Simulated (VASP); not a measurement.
Write the native input for VASP 6.6.1 that does the following.

```
Task                   : single point
Functional             : PBE
Dispersion             : D3(BJ)
Potentials or basis    : VASP PAW PBE potentials, release 64 (Mg, F)
Cutoff                 : 520 eV
k mesh                 : 9 × 9 × 1
Occupations            : gaussian, width 0.02 eV
Spin                   : no spin polarisation
Dipole correction      : yes
Further INCAR settings : ALGO = Normal; EDIFF = 1e-06; NBANDS = 15; NELMDL = -8
```

The structure of MgF2 lies in POSCAR:

```
MgF2
1.0
    2.9692619833      0.0000000000      0.0000000000
   -1.4846309916      2.5714563080      0.0000000000
    0.0000000000      0.0000000000     32.0000000000
Mg F
1 2
Direct
    0.0000000000      0.0000000000      0.5000000000
    0.3333333333      0.6666666667      0.5355727594
    0.3333333333      0.6666666667      0.4644272406
```

These files were run (other wordings do the same):

INCAR

```
SYSTEM = MgF2
PREC = Accurate
ENCUT = 520
EDIFF = 1E-6
ISMEAR = 0
SIGMA = 0.02
LREAL = .False.
LASPH = .True.
NELM = 120
ALGO = Normal
ISIF = 2
LWAVE = .False.
LCHARG = .False.
LDIPOL = .True.
IDIPOL = 3
DIPOL = 0.5 0.5 0.500
GGA = PE
IVDW = 12
NBANDS = 15
GGA_COMPAT = .False.
NELMDL = -8
```

KPOINTS

```
Automatic mesh
0
Gamma
  9 9 1
  0 0 0
```

Potentials or basis: VASP PAW PBE potentials, release 64 (Mg, F).

Run with:

```bash
$ cat potpaw_PBE.64/Mg/POTCAR potpaw_PBE.64/F/POTCAR > POTCAR
$ mpirun -np 1 vasp_std > vasp.out
```

Results of the run:

```json
{"Largest force": "0.034 eV/Å", "Band gap on the k mesh": "5.83 eV (least direct gap 6.12 eV)", "Dispersion energy per atom": "-0.085 eV"}
```

Wall time 70 s on 1 thread of Intel Xeon 8481C (shared host), peak memory 0.38 GiB.
